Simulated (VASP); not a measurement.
A run of VASP 6.6.1 is set up as follows.

File POSCAR:

```
SnTeSe
1.0
    3.9915431351      0.0000000000      0.0000000000
   -1.9957715675      3.4567777553      0.0000000000
    0.0000000000      0.0000000000     30.3372957568
Sn Se Te
1 1 1
Direct
    0.0000000000      0.0000000000      0.2992540689
    0.3333333333      0.6666666667      0.3499058167
    0.6666666667      0.3333333333      0.2408337453
```

Contents of INCAR.step1:

```
SYSTEM = SnTeSe
PREC = Accurate
ENCUT = 520
ISMEAR = -1
SIGMA = 0.02
LREAL = .False.
LASPH = .True.
NELM = 100
LDIPOL = .True.
IDIPOL = 3
DIPOL = 0.5 0.5 0.297
NBANDS = 20
GGA = PE
ALGO = Normal
EDIFF = 1E-4
LWAVE = .True.
LCHARG = .False.
```

The input INCAR.step2:

```
SYSTEM = SnTeSe
PREC = Accurate
ENCUT = 520
EDIFF = 1E-7
ISMEAR = -1
SIGMA = 0.02
LREAL = .False.
LASPH = .True.
NELM = 100
ALGO = Normal
ISIF = 2
LWAVE = .False.
LCHARG = .False.
LDIPOL = .True.
IDIPOL = 3
DIPOL = 0.5 0.5 0.297
METAGGA = R2SCAN
LMIXTAU = .True.
NBANDS = 20
ISTART = 1
```

Contents of KPOINTS:

```
Automatic mesh
0
Gamma
  12 12 1
  0 0 0
```

Potentials or basis: VASP PAW PBE potentials, release 64 (Sn_d, Se, Te).

Run with:

```console
$ cat potpaw_PBE.64/Sn_d/POTCAR potpaw_PBE.64/Se/POTCAR potpaw_PBE.64/Te/POTCAR > POTCAR
$ cp INCAR.step1 INCAR
$ mpirun -np 1 vasp_std > vasp.out
$ cp INCAR.step2 INCAR
$ mpirun -np 1 vasp_std > vasp.out
```

Task: Estimate the band gap on the k mesh.

Result: 0.15 eV (least direct gap 0.77 eV).

Task: Estimate the largest force.

Result: 0.035 eV/Å.

Forces on the atoms (eV/Å):
```
Sn   0.000  0.000  0.018
Se   0.000  0.000  0.016
Te   0.000  0.000 -0.035
```

Caveat: semilocal functionals underestimate gaps, and a narrow one can read as zero; the PAW data sets were made with another functional, which shifts forces and pressure a little; spin-orbit coupling is left out, which moves the levels of the heavy elements.

The r2SCAN single point behind this (3 atoms in its input) took 48 min of wall time on one MPI rank of Intel Xeon 8259CL. The host was shared with other jobs, which can slow a run.
